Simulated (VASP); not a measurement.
Set up this calculation in VASP 6.6.1, as the native input.

```
Task                   : single point
Functional             : PBE
Potentials or basis    : VASP PAW PBE potentials, release 64 (Te, Ru_pv)
Cutoff                 : 500 eV
k mesh                 : 6 × 6 × 4
Occupations            : gaussian, width 0.1 eV
Spin                   : no spin polarisation
Dipole correction      : no
Further INCAR settings : ALGO = Normal; EDIFF = 1e-06; NBANDS = 17
```

The structure of TeRu lies in POSCAR:

```
TeRu
1.0
    2.9250133200      0.0000000000      0.0000000000
    0.0000000000      2.9250133200      0.0000000000
    0.0000000000      0.0000000000      6.1362296300
Te Ru
1 1
Direct
    0.5000000000      0.5000000000      0.0000000000
    0.0000000000      0.0000000000      0.0000000000
```

The cell was generated, and may not be a known phase.

The input as run:

INCAR

```
PREC = Accurate ; ENCUT = 500
EDIFF = 1E-6 ; ISMEAR = 0
SIGMA = 0.1 ; LREAL = F
LASPH = T ; NELM = 120
ALGO = Normal ; ISIF = 2
LWAVE = F ; LCHARG = T
GGA = PE ; LELF = T
LVHAR = T ; NBANDS = 17
GGA_COMPAT = F
```

KPOINTS

```
regular mesh
0
Gamma
  6 6 4
```

Potentials or basis: VASP PAW PBE potentials, release 64 (Te, Ru_pv).

The run is started by

```sh
$ cat potpaw_PBE.64/Te/POTCAR potpaw_PBE.64/Ru_pv/POTCAR > POTCAR
$ mpirun -np 1 vasp_std > vasp.out
```

It gave:

The pressure is 129.0 GPa and the band gap on the k mesh is zero (bands 10 and 11 overlap by 1.93 eV).

Caveat: the stress differs along the axes, from -0 to 194 GPa; spin-orbit coupling is left out, which moves the levels of the heavy elements.

It took 27 s on 1 thread of Intel Xeon 8481C, with other jobs on the host, peak memory 0.18 GiB.
